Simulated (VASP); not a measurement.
# BH11C20 in VASP: further runs

Runs on BH11C20. Level: PBE. Tasks: single point.

All numbers are computed with VASP 6.6.1; they aren't measurements. Logs are shortened: lines on timing, memory, paths and dates and some standing lists are left out, and cuts for length are marked.

### 1 The cell of the first run

The cell holds a slab with vacuum, 32 atoms: a = 5.049 Å, b = 5.049 Å, c = 15.165 Å, α = 90.00°, β = 90.00°, γ = 90.00°.

### 2 Single point, PBE

Contents of INCAR:

```
PREC = Accurate
ENCUT = 520
EDIFF = 1E-7
ISMEAR = 0
SIGMA = 0.02
LREAL = Auto
LASPH = T
NELM = 60
ALGO = Normal
ISIF = 2
LWAVE = F
LCHARG = F
GGA = PE
NBANDS = 69
```

Contents of KPOINTS:

```
regular mesh
0
Gamma
  3 3 1
```

Contents of POSCAR:

```
BH11C20
1.0
    5.0487420000      0.0000000000      0.0000000000
    0.0000000000      5.0487420000      0.0000000000
    0.0000000000      0.0000000000     15.1647000000
H C B
11 20 1
Direct
    0.4277867635      0.0000000000      0.0659426167
    0.0722132365      0.0000000000      0.0659426167
    0.9277867635      0.0000000000      0.0659426167
    0.5722132365      0.0000000000      0.0659426167
    0.4277867635      0.5000000000      0.0659426167
    0.0722132365      0.5000000000      0.0659426167
    0.9277867635      0.5000000000      0.0659426167
    0.5722132365      0.5000000000      0.0659426167
    0.9629697853      0.6702354765      0.4630552533
    0.8158370937      0.9667776646      0.4110114938
    0.5545280389      0.7105522524      0.4638321233
    0.2500000990      0.0000000000      0.1077963956
    0.7500000990      0.0000000000      0.1077963956
    0.2500000990      0.5000000000      0.1077963956
    0.7500000990      0.5000000000      0.1077963956
    0.2500000990      0.2500000990      0.1666501810
    0.7500000990      0.2500000990      0.1666501810
    0.2500000990      0.7500000990      0.1666501810
    0.7500000990      0.7500000990      0.1666501810
   -0.0044104056      0.2512320891      0.2208511873
    0.5074594820      0.2489980672      0.2218277975
    0.0026303582      0.7507656363      0.2303791700
    0.5001552862      0.7495924727      0.2311343449
    0.0015227556      0.0186402870      0.2860654678
    0.5072406156      0.0148797463      0.2890831339
   -0.0009958916      0.4856778184      0.2864221514
    0.5045670783      0.4839354041      0.2866731950
    0.2527530620      0.1133119894      0.3317500511
    0.7611159374      0.0712642872      0.3440458433
    0.2516036668      0.3884163619      0.3306231577
    0.7519435535      0.4412940887      0.3439003739
    0.7519397901      0.6316159550      0.4281485291
```

Potentials or basis: VASP PAW PBE potentials, release 64 (H, C, B).

The run is started by

```
cat potpaw_PBE.64/H/POTCAR potpaw_PBE.64/C/POTCAR potpaw_PBE.64/B/POTCAR > POTCAR
mpirun -np 1 vasp_std > vasp.out
```

OUTCAR:

```text
PREC = Accurate
   ENCUT = 520
   EDIFF = 1E-7
   ISMEAR = 0
   LREAL = Auto
   LASPH = T
   NELM = 60
   ISIF = 2
   GGA = PE

 ion  position               nearest neighbor table
   1  0.428  0.000  0.066-   4 0.73  12 1.10
   2  0.072  0.000  0.066-   3 0.73  12 1.10
   3  0.928  0.000  0.066-   2 0.73  13 1.10
   4  0.572  0.000  0.066-   1 0.73  13 1.10
   5  0.428  0.500  0.066-   8 0.73  14 1.10
   6  0.072  0.500  0.066-   7 0.73  14 1.10
   7  0.928  0.500  0.066-   6 0.73  15 1.10
   8  0.572  0.500  0.066-   5 0.73  15 1.10
   9  0.963  0.670  0.463-  32 1.21
  10  0.816  0.967  0.411-  29 1.18
  11  0.555  0.711  0.464-  32 1.20
  12  0.250  0.000  0.108-   1 1.10   2 1.10  18 1.55  16 1.55
  13  0.750  0.000  0.108-   3 1.10   4 1.10  19 1.55  17 1.55
  14  0.250  0.500  0.108-   5 1.10   6 1.10  16 1.55  18 1.55
  15  0.750  0.500  0.108-   7 1.10   8 1.10  17 1.55  19 1.55
  16  0.250  0.250  0.167-  20 1.52  14 1.55  12 1.55  21 1.55
  17  0.750  0.250  0.167-  21 1.48  20 1.49  15 1.55  13 1.55
[... 8 lines left out ...]
  26  0.999  0.486  0.286-  30 1.52  31 1.54  20 1.55  22 1.59
  27  0.505  0.484  0.287-  30 1.52  31 1.54  21 1.54  23 1.58
  28  0.253  0.113  0.332-  30 1.39  25 1.52  24 1.52
  29  0.761  0.071  0.344-  10 1.18  24 1.52  25 1.56  31 1.87
  30  0.252  0.388  0.331-  28 1.39  27 1.52  26 1.52
  31  0.752  0.441  0.344-  27 1.54  26 1.54  32 1.60  29 1.87
  32  0.752  0.632  0.428-  11 1.20   9 1.21  31 1.60

  LATTYP: Found a simple tetragonal cell.
 ALAT       =     5.0487420000
 C/A-ratio  =     3.0036591293

  Lattice vectors:

 A1 = (   5.0487420000,   0.0000000000,   0.0000000000)
 A2 = (   0.0000000000,   5.0487420000,   0.0000000000)
 A3 = (   0.0000000000,   0.0000000000,  15.1647000000)

Analysis of symmetry for initial positions (statically):
=====================================================================
 Subroutine PRICEL returns:
 Original cell was already a primitive cell.

 Routine SETGRP: Setting up the symmetry group for a
 simple tetragonal supercell.

 Subroutine GETGRP returns: Found  1 space group operations
 (whereof  1 operations were pure point group operations)
 out of a pool of 16 trial point group operations.

The static configuration has the point symmetry C_1 .

Analysis of symmetry for dynamics (positions and initial velocities):
=====================================================================
 Subroutine PRICEL returns:
 Original cell was already a primitive cell.

 Routine SETGRP: Setting up the symmetry group for a
 simple tetragonal supercell.

 Subroutine GETGRP returns: Found  1 space group operations
 (whereof  1 operations were pure point group operations)
 out of a pool of 16 trial point group operations.

The dynamic configuration has the point symmetry C_1 .

 Subroutine INISYM returns: Found  1 space group operations
 (whereof  1 operations are pure point group operations),
 and found     1 'primitive' translations

----------------------------------------------------------------------------------------

                                     Primitive cell

  volume of cell :     386.5451

  direct lattice vectors                    reciprocal lattice vectors
     5.048742000  0.000000000  0.000000000     0.198069143  0.000000000  0.000000000
     0.000000000  5.048742000  0.000000000     0.000000000  0.198069143  0.000000000
     0.000000000  0.000000000 15.164700000     0.000000000  0.000000000  0.065942617

  length of vectors
     5.048742000  5.048742000 15.164700000     0.198069143  0.198069143  0.065942617

  position of ions in fractional coordinates (direct lattice)
     0.427786764  0.000000000  0.065942617
     0.072213236  0.000000000  0.065942617
     0.927786764  0.000000000  0.065942617
     0.572213236  0.000000000  0.065942617
     0.427786764  0.500000000  0.065942617
     0.072213236  0.500000000  0.065942617
[... 24 lines left out ...]
     0.751943553  0.441294089  0.343900374
     0.751939790  0.631615955  0.428148529

  ion indices of the primitive-cell ions
   primitive index   ion index
                 1           1
                 2           2
                 3           3
                 4           4
                 5           5
                 6           6
[... 24 lines left out ...]
                31          31
                32          32

----------------------------------------------------------------------------------------

 KPOINTS: regular mesh

Automatic generation of k-mesh.
 Grid dimensions read from file:
 generate k-points for:    3    3    1

 Generating k-lattice:

  Cartesian coordinates                     Fractional coordinates (reciprocal lattice)
     0.066023048  0.000000000  0.000000000     0.333333333  0.000000000  0.000000000
     0.000000000  0.066023048  0.000000000     0.000000000  0.333333333  0.000000000
     0.000000000  0.000000000  0.065942617     0.000000000  0.000000000  1.000000000

  Length of vectors
     0.066023048  0.066023048  0.065942617

  Shift w.r.t. Gamma in fractional coordinates (k-lattice)
     0.000000000  0.000000000  0.000000000

 Subroutine IBZKPT returns following result:
 ===========================================

 Found      5 irreducible k-points:

 Following reciprocal coordinates:
            Coordinates               Weight
  0.000000  0.000000  0.000000      1.000000
  0.333333  0.000000  0.000000      2.000000
  0.000000  0.333333  0.000000      2.000000
  0.333333  0.333333  0.000000      2.000000
 -0.333333  0.333333  0.000000      2.000000
   k-points           NKPTS =      5   k-points in BZ     NKDIM =      5   number of bands    NBANDS=     69
   number of dos      NEDOS =    301   number of ions     NIONS =     32
   total plane-waves  NPLWV = 192000
   dimension x,y,z NGX =    40 NGY =   40 NGZ =  120
   dimension x,y,z NGXF=    80 NGYF=   80 NGZF=  240
   ions per type =              11  20   1
   NGX,Y,Z   is equivalent  to a cutoff of  13.17, 13.17, 13.16 a.u.
   NGXF,Y,Z  is equivalent  to a cutoff of  26.34, 26.34, 26.31 a.u.
 SYSTEM =  unknown system
   PREC   = accura    normal or accurate (medium, high low for compatibility)
   ISTART =      0    job   : 0-new  1-cont  2-samecut
   ICHARG =      2    charge: 1-file 2-atom 10-const
   ISPIN  =      1    spin polarized calculation?
   LNONCOLLINEAR =      F non collinear calculations
   LSORBIT =      F    spin-orbit coupling
   LASPH  =      T    aspherical Exc in radial PAW
   ENCUT  =  520.0 eV  38.22 Ry    6.18 a.u.   9.39  9.39 28.20*2*pi/ulx,y,z
   NELM   =     60;   NELMIN=  2; NELMDL= -5     # of ELM steps
   EDIFF  = 0.1E-06   stopping-criterion for ELM
   LREAL  =      T    real-space projection
   EDIFFG = 0.1E-05   stopping-criterion for IOM
   NSW    =      0    number of steps for IOM
   IBRION =     -1    ionic relax: 0-MD 1-quasi-New 2-CG
   NFREE  =      0    steps in history (QN), initial steepest desc. (CG)
   ISIF   =      2    stress and relaxation
   ISYM   =      2    0-nonsym 1-usesym 2-fastsym
   POTIM  = 0.5000    time-step for ionic-motion
   TEBEG  =    0.0;   TEEND  =   0.0 temperature during run
   PSTRESS=    0.0 pullay stress
   NELECT =      94.0000    total number of electrons
   NUPDOWN=      -1.0000    fix difference up-down
   EMIN   =  10.00;   EMAX   =-10.00  energy-range for DOS
   EFERMI =   0.00;   METHOD = LEGACY
   ISMEAR =     0;   SIGMA  =   0.02  broadening in eV -4-tet -1-fermi 0-gaus
   EFERMI_NEDOS =   21; number of points for ismear=-14 and -15
   IALGO  =     38    algorithm
   IMIX   =      4    mixing-type and parameters
     AMIX     =   0.40;   BMIX     =  1.00
     AMIX_MAG =   1.60;   BMIX_MAG =  1.00
  volume/ion in A,a.u.               =      12.08        81.52
  Fermi-wavevector in a.u.,A,eV,Ry     =   1.021843  1.931003 14.206694  1.044163
  Thomas-Fermi vector in A             =   2.155490
   LORBIT       =      0    0 simple, 1 ext, 2 COOP (PROOUT), +10 PAW based schemes
   GGA     = PE    functional components
   LHFCALC =     F    Hartree Fock is set to
   AEXX    =    0.0000 exact exchange contribution
   IVDW    =     0    specifies the selected vdW correction
   LEPSILON=     F    determine dielectric tensor
   LRPA    =     F    only Hartree local field effects (RPA)
 non-spin polarized calculation
 Gauss-broadening in eV      SIGMA  =   0.02
  energy-cutoff  :      520.00
  volume of cell :      386.55
 maximum number of plane-waves:     10429
 NGX is ok and might be reduce to    40
   NGX = 19   NGY = 19   NGZ = 57

 number of electron      94.0000010 magnetization

 Free energy of the ion-electron system (eV)
  ---------------------------------------------------
  ext. energy  EPLUGINS =         0.00000000
  ---------------------------------------------------
  free energy    TOTEN  =      -208.52843279 eV

  energy without entropy =     -208.52843279  energy(sigma->0) =     -208.52843279

 E-fermi :   1.1872     XC(G=0):  -6.0475

 val. band max:        1.0400017900   @ k =   0.0000   0.3333   0.0000
 cond. band min:       2.1692321374   @ k =   0.0000   0.3333   0.0000
 fundamental gap:      1.1292303474
 Fermi energy:         1.1872131284

 k-point     1 :       0.0000    0.0000    0.0000
  band No.  band energies     occupation
      1     -20.1024      2.00000
      2     -17.8951      2.00000
      3     -15.8914      2.00000
      4     -15.5827      2.00000
      5     -15.4891      2.00000
      6     -15.4507      2.00000
[... 51 lines left out ...]
     58       6.0599      0.00000
     59       6.2072      0.00000

 k-point     2 :       0.3333    0.0000    0.0000
  band No.  band energies     occupation
      1     -19.6006      2.00000
      2     -18.1073      2.00000
      3     -17.3626      2.00000
      4     -15.9197      2.00000
      5     -15.0136      2.00000
      6     -14.9532      2.00000
[... 51 lines left out ...]
     58       6.5041      0.00000
     59       6.8295      0.00000

 k-point     3 :       0.0000    0.3333    0.0000
  band No.  band energies     occupation
      1     -19.7321      2.00000
      2     -17.9831      2.00000
      3     -17.1738      2.00000
      4     -15.6104      2.00000
      5     -15.5371      2.00000
      6     -15.1097      2.00000
[... 51 lines left out ...]
     58       6.9021      0.00000
     59       6.9737      0.00000

 k-point     4 :       0.3333    0.3333    0.0000
  band No.  band energies     occupation
      1     -19.2370      2.00000
      2     -17.7810      2.00000
      3     -17.4140      2.00000
      4     -16.6668      2.00000
      5     -15.9727      2.00000
      6     -15.2697      2.00000
[... 51 lines left out ...]
     58       6.8779      0.00000
     59       7.1053      0.00000

 k-point     5 :      -0.3333    0.3333    0.0000
  band No.  band energies     occupation
      1     -19.2380      2.00000
      2     -17.7659      2.00000
      3     -17.4318      2.00000
      4     -16.6676      2.00000
      5     -15.9628      2.00000
      6     -15.2533      2.00000
[... 51 lines left out ...]
     58       6.7342      0.00000
     59       7.1156      0.00000
 [bands above 59 left out]

------------------------ aborting loop because EDIFF is reached ----------------------------------------

  FORCE on cell =-STRESS in cart. coord.  units (eV):
  Direction    XX          YY          ZZ          XY          YZ          ZX
  --------------------------------------------------------------------------------------
  -------------------------------------------------------------------------------------
  Total       74.5519537    -10.7742901     -5.6153057      1.8921936     -0.8657470     -3.1255853
  in kB      309.0077930    -44.6579793    -23.2746846      7.8428872     -3.5884047    -12.9551297
  external PRESSURE =      80.3583763 kB  Pullay stress =       0.0000000 kB

 VOLUME and BASIS-vectors are now :
 -----------------------------------------------------------------------------
  energy-cutoff  :      520.00
  volume of cell :      386.55
      direct lattice vectors                 reciprocal lattice vectors
     5.048742000  0.000000000  0.000000000     0.198069143  0.000000000  0.000000000
     0.000000000  5.048742000  0.000000000     0.000000000  0.198069143  0.000000000
     0.000000000  0.000000000 15.164700000     0.000000000  0.000000000  0.065942617

 POSITION                                       TOTAL-FORCE (eV/Angst)
 -----------------------------------------------------------------------------------
      2.15978      0.00000      1.00000        -8.848643     -0.035229      0.053865
      0.36459      0.00000      1.00000         8.843614     -0.044567      0.053009
      4.68416      0.00000      1.00000        -8.855436     -0.065841      0.049143
      2.88896      0.00000      1.00000         8.852868     -0.055801      0.051939
      2.15978      2.52437      1.00000        -8.850627      0.048770      0.048725
      0.36459      2.52437      1.00000         8.832128      0.029319      0.076050
[... 24 lines left out ...]
      3.79637      2.22798      5.21515        -0.004011     -0.368414      0.013337
      3.79635      3.18887      6.49274         0.165419     -0.860274      0.436174
 -----------------------------------------------------------------------------------
    total drift:                               -0.021391      0.006464     -0.021371

  FREE ENERGIE OF THE ION-ELECTRON SYSTEM (eV)
  ---------------------------------------------------
  free  energy   TOTEN  =      -208.5284327904 eV

  energy  without entropy=     -208.5284327904  energy(sigma->0) =     -208.52843279
```

Wall time 3.2 min (1 thread of Intel Xeon 6975P-C (Granite Rapids), shared host); peak memory 0.48 GiB.

What came out:

* Free energy: -208.5284 eV
* Largest force: 8.863 eV/Å
* Band gap on the k mesh: 1.13 eV

Forces in eV/Å, atoms in the order of the input:
```
H   -8.849 -0.035  0.054
H    8.844 -0.045  0.053
H   -8.855 -0.066  0.049
H    8.853 -0.056  0.052
H   -8.851  0.049  0.049
H    8.832  0.029  0.076
H   -8.863  0.058  0.053
H    8.859  0.070  0.048
H   -0.001 -0.021  0.134
H   -1.090  0.998 -0.936
H   -0.058 -0.288 -0.031
C    0.030 -0.081  1.028
C   -0.014 -0.182  0.933
C    0.143  0.067  1.090
C   -0.052  0.175  0.939
C    0.257 -0.124 -2.269
C    0.151 -0.011 -3.495
C    0.149  0.150  0.762
C    0.097  0.073  0.844
C    0.018  0.001 -0.047
C    0.000 -0.010 -0.012
C   -0.039  0.015  0.033
C    0.050  0.000  0.059
C    0.016  0.032 -0.042
C    0.045  0.020  0.044
C   -0.003 -0.002 -0.024
C    0.013 -0.023 -0.007
C    0.050 -0.016  0.045
C    0.067  0.423  0.049
C    0.039  0.028  0.019
C   -0.004 -0.368  0.013
B    0.165 -0.860  0.436
```

Caveat: there is no dipole correction, which matters where the two faces differ.

### 3 Single point, PBE

Contents of INCAR:

```
ALGO = Normal
EDIFF = 1E-6
ENCUT = 520
GGA = PE
ISIF = 2
ISMEAR = 0
LASPH = True
LCHARG = False
LREAL = Auto
LWAVE = False
NBANDS = 69
NELM = 80
PREC = Accurate
SIGMA = 0.02
```

Contents of KPOINTS:

```
k-points
0
Gamma
  3 3 1
```

Contents of POSCAR:

```
BH11C20
1.0
    5.0487420000      0.0000000000      0.0000000000
    0.0000000000      5.0487420000      0.0000000000
    0.0000000000      0.0000000000     15.1647000000
H C B
11 20 1
Direct
    0.4277867635      0.0000000000      0.0659426167
    0.0722132365      0.0000000000      0.0659426167
    0.9277869616      0.0000000000      0.0659426167
    0.5722132365      0.0000000000      0.0659426167
    0.4277867635      0.5000000000      0.0659426167
    0.0722132365      0.5000000000      0.0659426167
    0.9277869616      0.5000000000      0.0659426167
    0.5722132365      0.5000000000      0.0659426167
    0.8183713884      0.5377149397      0.4115671922
    0.9646363391      0.8312797525      0.4620283949
    0.5557425988      0.7876409609      0.4642615416
    0.2500000990      0.0000000000      0.1077963956
    0.7500000990      0.0000000000      0.1077963956
    0.2500000990      0.5000000000      0.1077963956
    0.7500000990      0.5000000000      0.1077963956
    0.2500000990      0.2500000990      0.1666501810
    0.7500000990      0.2500000990      0.1666501810
    0.2500000990      0.7500000990      0.1666501810
    0.7500000990      0.7500000990      0.1666501810
   -0.0045791605      0.2490036132      0.2209147560
    0.5076080338      0.2512340698      0.2218978285
    0.0027632626      0.7494159931      0.2303130296
    0.4999764298      0.7505523158      0.2310722269
   -0.0011692021      0.0145351060      0.2864403516
    0.5044801259      0.0162454330      0.2866888234
    0.0015391953      0.4819727370      0.2861014066
    0.5073679740      0.4857542730      0.2891665513
    0.2514790813      0.1119344185      0.3306615363
    0.7517349867      0.0567755294      0.3438360798
    0.2527722748      0.3870368104      0.3317885616
    0.7614728580      0.4317766683      0.3442370110
    0.7522133236      0.8654322205      0.4277736454
```

Potentials or basis: VASP PAW PBE potentials, release 64 (H, C, B).

The run is started by

```
cat potpaw_PBE.64/H/POTCAR potpaw_PBE.64/C/POTCAR potpaw_PBE.64/B/POTCAR > POTCAR
mpirun -np 1 vasp_std > vasp.out
```

It took 3.2 min on 1 thread of Intel Xeon 6975P-C (Granite Rapids), shared host; peak memory 0.48 GiB.

Results (log left out):

```yaml
Free_energy: -208.4511 eV
Largest_force: 8.864 eV/Å
Band_gap_on_the_k_mesh: 1.13 eV
```

Forces in eV/Å, atoms in the order of the input:
```
H   -8.851 -0.047  0.049
H    8.831 -0.028  0.076
H   -8.863 -0.058  0.053
H    8.859 -0.069  0.048
H   -8.849  0.035  0.053
H    8.844  0.044  0.052
H   -8.855  0.066  0.049
H    8.852  0.056  0.052
H   -1.118 -1.075 -1.043
H    0.021 -0.020  0.195
H   -0.056  0.295 -0.022
C    0.145 -0.062  1.095
C   -0.052 -0.175  0.941
C    0.028  0.077  1.027
C   -0.016  0.182  0.932
C    0.252  0.154 -2.229
C    0.147  0.027 -3.478
C    0.149 -0.138  0.738
C    0.094 -0.060  0.835
C    0.020 -0.002 -0.044
C    0.003  0.008 -0.007
C   -0.039 -0.006  0.032
C    0.055  0.012  0.062
C   -0.004  0.002 -0.026
C    0.019  0.026 -0.012
C    0.021 -0.036 -0.042
C    0.044 -0.022  0.051
C    0.043 -0.022  0.020
C   -0.009  0.371  0.014
C    0.057  0.012  0.046
C    0.070 -0.441  0.044
B    0.158  0.894  0.442
```

Levels at points of the mesh, in eV from the valence-band top:
| k point | band 43 | band 44 | band 45 | band 46 | band 47 | band 48 | band 49 | band 50 | band 51 | band 52 |
| --- | --- | --- | --- | --- | --- | --- | --- | --- | --- | --- |
| (0.00, 0.00, 0.00) | -2.47 | -2.44 | -1.13 | -0.52 | -0.04 | 1.24 | 2.27 | 2.41 | 3.84 | 3.94 |

Caveat: there is no dipole correction, which matters where the two faces differ.
